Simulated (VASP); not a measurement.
# SrTiO3 (Pm-3m) in VASP: single point with PBE+U

Aim: the single point of SrTiO3 with PBE+U.

Everything below comes from runs of VASP 6.6.1. Logs are shortened: lines on timing, memory, paths and dates and some standing lists are left out, and cuts for length are marked.

## Step 1: The cell of the first run

Symmetry: Pm-3m, No. 221, cubic system. Conventional cell: a = 3.947 Å, b = 3.947 Å, c = 3.947 Å, α = 90.00°, β = 90.00°, γ = 90.00°. Sr (site symmetry m-3m) has 12 O at 2.79 Å and 8 Ti at 3.42 Å within 3.7 Å. Within 2.6 Å of Ti (site symmetry m-3m) lie 6 O at 1.97 Å. O (site symmetry 4/mmm) has 2 Ti at 1.97 Å within 2.6 Å.

## Step 2: Single point, PBE+U

POSCAR reads:

```
SrTiO3
1.0
    3.9471053900      0.0000000000      0.0000000000
    0.0000000000      3.9471053900      0.0000000000
    0.0000000000      0.0000000000      3.9471053900
Sr Ti O
1 1 3
Direct
    0.5000000000      0.5000000000      0.5000000000
    0.0000000000      0.0000000000      0.0000000000
    0.5000000000      0.0000000000      0.0000000000
    0.0000000000      0.5000000000      0.0000000000
    0.0000000000      0.0000000000      0.5000000000
```

INCAR.step1 reads:

```
SYSTEM = SrTiO3
PREC = Accurate
ENCUT = 520
EDIFF = 1E-6
ISMEAR = 0
SIGMA = 0.02
LREAL = .False.
LASPH = .True.
NELM = 150
ALGO = Normal
ISIF = 2
LWAVE = .False.
LCHARG = .True.
LMAXMIX = 4
LDAU = .True.
LDAUTYPE = 2
LDAUL = -1 2 -1
LDAUU = 0 4 0
LDAUJ = 0 0 0
LDAUPRINT = 1
GGA = PE
NBANDS = 28
```

KPOINTS.step1 reads:

```
regular mesh
0
Gamma
  8 8 8
  0 0 0
```

INCAR.step2 reads:

```
SYSTEM = SrTiO3
PREC = Accurate
ENCUT = 520
EDIFF = 1E-6
ISMEAR = -5
SIGMA = 0.02
LREAL = .False.
LASPH = .True.
NELM = 150
ALGO = Normal
ISIF = 2
LWAVE = .False.
LCHARG = .False.
LMAXMIX = 4
LDAU = .True.
LDAUTYPE = 2
LDAUL = -1 2 -1
LDAUU = 0 4 0
LDAUJ = 0 0 0
LDAUPRINT = 1
GGA = PE
LORBIT = 11
NBANDS = 28
NEDOS = 1001
ICHARG = 11
```

KPOINTS.step2 reads:

```
regular mesh
0
Gamma
  12 12 12
  0 0 0
```

Potentials or basis: VASP PAW PBE potentials, release 64 (Sr_sv, Ti_sv, O).

Run with:

```bash
> cat potpaw_PBE.64/Sr_sv/POTCAR potpaw_PBE.64/Ti_sv/POTCAR potpaw_PBE.64/O/POTCAR > POTCAR
> cp INCAR.step1 INCAR
> cp KPOINTS.step1 KPOINTS
> mpirun -np 1 vasp_std > vasp.out
> cp INCAR.step2 INCAR
> cp KPOINTS.step2 KPOINTS
> mpirun -np 1 vasp_std > vasp.out
```

OUTCAR:

```text
SYSTEM = SrTiO3
   PREC = Accurate
   ENCUT = 520
   EDIFF = 1E-6
   ISMEAR = -5
   LREAL = .False.
   LASPH = .True.
   NELM = 150
   ISIF = 2
   GGA = PE
   LORBIT = 11
   ICHARG = 11

 ion  position               nearest neighbor table
   1  0.500  0.500  0.500-   3 2.79   4 2.79   5 2.79   3 2.79   4 2.79   3 2.79   5 2.79   3 2.79
                             4 2.79   5 2.79   4 2.79   5 2.79   2 3.42   2 3.42   2 3.42   2 3.42
   2  0.000  0.000  0.000-   3 1.97   4 1.97   5 1.97   5 1.97   4 1.97   3 1.97   1 3.42   1 3.42
                             1 3.42   1 3.42   1 3.42   1 3.42   1 3.42   1 3.42
   3  0.500  0.000  0.000-   2 1.97   2 1.97   1 2.79   1 2.79   1 2.79   1 2.79
   4  0.000  0.500  0.000-   2 1.97   2 1.97   1 2.79   1 2.79   1 2.79   1 2.79
   5  0.000  0.000  0.500-   2 1.97   2 1.97   1 2.79   1 2.79   1 2.79   1 2.79

  LATTYP: Found a simple cubic cell.
 ALAT       =     3.9471053900

  Lattice vectors:

 A1 = (   3.9471053900,   0.0000000000,   0.0000000000)
 A2 = (   0.0000000000,   3.9471053900,   0.0000000000)
 A3 = (   0.0000000000,   0.0000000000,   3.9471053900)

Analysis of symmetry for initial positions (statically):
=====================================================================
 Subroutine PRICEL returns:
 Original cell was already a primitive cell.

 Routine SETGRP: Setting up the symmetry group for a
 simple cubic supercell.

 Subroutine GETGRP returns: Found 48 space group operations
 (whereof 48 operations were pure point group operations)
 out of a pool of 48 trial point group operations.

The static configuration has the point symmetry O_h .

Analysis of symmetry for dynamics (positions and initial velocities):
=====================================================================
 Subroutine PRICEL returns:
 Original cell was already a primitive cell.

 Routine SETGRP: Setting up the symmetry group for a
 simple cubic supercell.

 Subroutine GETGRP returns: Found 48 space group operations
[... 170 lines left out ...]
 -0.0000 -0.0000  0.0000  0.1022  0.0000
 -0.0000 -0.0000 -0.0000  0.0000  0.2477

 occupancies and eigenvectors

  o =  0.1022  v =  1.0000  0.0000  0.0000  0.0000  0.0000  0.0000  0.0000  0.0000  0.0000  0.0000      0.0000  0.0000  0.0000  0.0000  0.0000  0.0000  0.0000  0.0000  0.0000  0.0000
  o =  0.1022  v =  0.0000  0.0000  0.0000  0.0000  0.0000  1.0000  0.0000  0.0000  0.0000  0.0000      0.0000  0.0000  0.0000  0.0000  0.0000  0.0000  0.0000  0.0000  0.0000  0.0000
  o =  0.1022  v =  0.0000  0.5392 -0.0000  0.8421  0.0000  0.0000  0.0000  0.0000  0.0000  0.0000      0.0000  0.0000  0.0000  0.0000  0.0000  0.0000  0.0000  0.0000  0.0000  0.0000
  o =  0.1022  v =  0.0000  0.0000  0.0000  0.0000  0.0000  0.0000  0.5392 -0.0000  0.8421  0.0000      0.0000  0.0000  0.0000  0.0000  0.0000  0.0000  0.0000  0.0000  0.0000  0.0000
  o =  0.1022  v =  0.0000  0.0000  0.0000  0.0000  0.0000  0.0000  0.8421  0.0000 -0.5392  0.0000      0.0000  0.0000  0.0000  0.0000  0.0000  0.0000  0.0000  0.0000  0.0000  0.0000
  o =  0.1022  v =  0.0000  0.8421  0.0000 -0.5392  0.0000  0.0000  0.0000  0.0000  0.0000  0.0000      0.0000  0.0000  0.0000  0.0000  0.0000  0.0000  0.0000  0.0000  0.0000  0.0000
  o =  0.2477  v =  0.0000  0.0000  0.0000  0.0000  0.0000  0.0000  0.0000 -1.0000 -0.0000 -0.0000      0.0000  0.0000  0.0000  0.0000  0.0000  0.0000  0.0000  0.0000  0.0000  0.0000
  o =  0.2477  v =  0.0000  0.0000 -1.0000 -0.0000 -0.0000  0.0000  0.0000  0.0000  0.0000  0.0000      0.0000  0.0000  0.0000  0.0000  0.0000  0.0000  0.0000  0.0000  0.0000  0.0000
  o =  0.2477  v =  0.0000  0.0000  0.0000  0.0000  0.0000  0.0000 -0.0000 -0.0000  0.0000  1.0000      0.0000  0.0000  0.0000  0.0000  0.0000  0.0000  0.0000  0.0000  0.0000  0.0000
  o =  0.2477  v =  0.0000 -0.0000 -0.0000  0.0000  1.0000  0.0000  0.0000  0.0000  0.0000  0.0000      0.0000  0.0000  0.0000  0.0000  0.0000  0.0000  0.0000  0.0000  0.0000  0.0000

 number of electron      39.9999986 magnetization

 Free energy of the ion-electron system (eV)
  ---------------------------------------------------
  ext. energy  EPLUGINS =         0.00000000
  ---------------------------------------------------
  free energy    TOTEN  =       -37.40476824 eV

  energy without entropy =      -37.40476824  energy(sigma->0) =      -37.40476824

 E-fermi :   4.0820     XC(G=0): -11.1100

 val. band max:        4.0408744662   @ k =   0.5000   0.5000   0.5000
 cond. band min:       6.3492069679   @ k =   0.0000   0.0000   0.0000
 fundamental gap:      2.3083325017
 Fermi energy:         4.0820082279

 k-point     1 :       0.0000    0.0000    0.0000
  band No.  band energies     occupation
      1     -53.6080      2.00000
      2     -29.7851      2.00000
      3     -29.7851      2.00000
      4     -29.7851      2.00000
      5     -28.8468      2.00000
      6     -13.3351      2.00000
[... 733 lines left out ...]
     27      12.0915      0.00000
     28      12.7558      0.00000

 [... further k-points ...]
[... 5 lines left out ...]
  --------------------------------------------------------------------------------------
  -------------------------------------------------------------------------------------
  Total        1.0402034      1.0402034      1.0402034     -0.0000000      0.0000000      0.0000000
  in kB       27.1014585     27.1014585     27.1014585     -0.0000000      0.0000000      0.0000000
  external PRESSURE =      27.1014585 kB  Pullay stress =       0.0000000 kB

 VOLUME and BASIS-vectors are now :
 -----------------------------------------------------------------------------
  energy-cutoff  :      520.00
  volume of cell :       61.49
      direct lattice vectors                 reciprocal lattice vectors
     3.947105390  0.000000000  0.000000000     0.253350215  0.000000000  0.000000000
     0.000000000  3.947105390  0.000000000     0.000000000  0.253350215  0.000000000
     0.000000000  0.000000000  3.947105390     0.000000000  0.000000000  0.253350215

 POSITION                                       TOTAL-FORCE (eV/Angst)
 -----------------------------------------------------------------------------------
      1.97355      1.97355      1.97355         0.000000      0.000000      0.000000
      0.00000      0.00000      0.00000         0.000000      0.000000      0.000000
      1.97355      0.00000      0.00000         0.000000      0.000000      0.000000
      0.00000      1.97355      0.00000         0.000000      0.000000      0.000000
      0.00000      0.00000      1.97355         0.000000      0.000000      0.000000
 -----------------------------------------------------------------------------------
    total drift:                                0.000000     -0.000000      0.000000

  FREE ENERGIE OF THE ION-ELECTRON SYSTEM (eV)
  ---------------------------------------------------
  free  energy   TOTEN  =       -37.4047682352 eV

  energy  without entropy=      -37.4047682352  energy(sigma->0) =      -37.40476824

 total charge

# of ion       s       p       d       tot
------------------------------------------
    1        1.998   5.792   0.192   7.981
    2        2.231   6.312   1.576  10.119
    3        1.562   3.496   0.000   5.058
    4        1.562   3.496   0.000   5.058
    5        1.562   3.496   0.000   5.058
--------------------------------------------------
tot          8.913  22.592   1.769  33.274
```

OUTCAR.step1:

```text
SYSTEM = SrTiO3
   PREC = Accurate
   ENCUT = 520
   EDIFF = 1E-6
   ISMEAR = 0
   LREAL = .False.
[... 1017 lines left out ...]
      1.97355      0.00000      0.00000         0.000000      0.000000      0.000000
      0.00000      1.97355      0.00000         0.000000      0.000000      0.000000
      0.00000      0.00000      1.97355         0.000000      0.000000      0.000000
 -----------------------------------------------------------------------------------
    total drift:                                0.000000     -0.000000      0.000000

  FREE ENERGIE OF THE ION-ELECTRON SYSTEM (eV)
  ---------------------------------------------------
  free  energy   TOTEN  =       -37.4047199875 eV

  energy  without entropy=      -37.4047199875  energy(sigma->0) =      -37.40471999
```

Wall time 91 s (1 thread of Intel Xeon 8481C, shared host); peak memory 0.26 GiB.

What came out:

| Property | Result |
| --- | --- |
| Valence electrons inside the program's atomic spheres | Sr 7.98; Ti 10.12; O 5.06 |

Eigenvalues of the final occupation matrices:
```csv
site,spin,trace,eigenvalues
site 2 d,1,0.80,0.10 0.10 0.10 0.25 0.25
site 2 d,2,0.80,0.10 0.10 0.10 0.25 0.25
```
